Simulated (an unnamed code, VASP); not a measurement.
# One calculation of CdS, two programs

```
Cd S
1.0
     4.26117    0.00000    0.00000
    -2.13058    3.69028    0.00000
     0.00000    0.00000    5.80417
Cd S
1 1
Cartesian
  0.0000 0.0000 2.5695
  2.1306 1.2301 2.5208
```

Alike in both runs: functional PBEsol; k mesh 5 × 5 × 4; no spin polarisation.

The unnamed code relaxed the structure, and its values are those at the end. VASP's run is a single point on that final structure, the one shown.

|  | VASP | unnamed code |
| --- | --- | --- |
| version | VASP 6.6.1 | unnamed code |
| potentials or method | VASP PAW PBE potentials, release 64 (Cd, S), cutoff 500 eV | plane waves, PAW |
| occupations | gaussian, width 0.01 eV | fixed |
| valence electrons in the cell | 18 | 26 |

VASP gave:

| Quantity | Value |
| --- | --- |
| rms of the force components (eV/Å) | 0.008 |

Estimate the unnamed code's values.

rms of the force components (eV/Å): 0.010.

VASP's potentials were made for PBE, not for PBEsol. VASP's potentials hold 18 valence electrons a cell and the unnamed code's 26, so a difference there can come from the potentials and not from the codes.
